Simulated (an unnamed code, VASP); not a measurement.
Two plane-wave programs on YRuW3

```
Y Ru W
1.0
     4.36478    0.00000    0.00000
     0.00000    4.36478    0.00000
     0.00000    0.00000    4.36478
Y Ru W
1 1 3
Cartesian
  0.0000 0.0000 0.0000
  2.1824 2.1824 2.1824
  0.0000 2.1824 2.1824
  2.1824 0.0000 2.1824
  2.1824 2.1824 0.0000
```

Alike in both runs: task relaxation of cell and atoms; functional PBE; k mesh 4 × 4 × 4; occupations gaussian, width 0.1 eV; no spin polarisation.

|  | VASP | unnamed code |
| --- | --- | --- |
| version | VASP 6.6.1 | unnamed code |
| potentials or method | VASP PAW PBE potentials, release 64 (Y_sv, Ru_pv, W_sv), cutoff 600 eV | scalar-relativistic, plane waves, PAW |
| valence electrons in the cell | 67 | 69 |

|  | VASP | unnamed code | unnamed code less VASP |
| --- | --- | --- | --- |
| gap on the k mesh at the Fermi level, each at its own relaxed structure (eV) | none | none | - |
| relaxed volume (Å³/atom) | 21.73 | 21.66 | -0.067 |
| relaxed cell length with the largest relative difference (Å) | 4.771 | 4.766 | -0.0049 |

A gap of «none» marks a metal or a gap that the smearing closes. VASP's potentials hold 67 valence electrons a cell and the unnamed code's 69, so a difference there can come from the potentials and not from the codes.

Spin-orbit coupling is off throughout. Noted on VASP's run: the volume moved by over 15 %.

Cost of the runs:

|  | VASP | unnamed code |
| --- | --- | --- |
| wall time | not given | 16 s |
| run on | 1 core | 1 thread |
| processor | virtual AMD Turin | Arm Neoverse V1 |
| launch command | `mpirun -np 1 vasp_std > vasp.out` | `dft run input.yaml --threads 1 --pin off --max-ram 2560MiB --backend cpu --events-out ev --progress --plain --runs-dir out` |

Each time is that of a single run on a shared host, so it is rough. The unnamed code's time covers its whole relaxation, of 6 steps. The unnamed code was a development build.
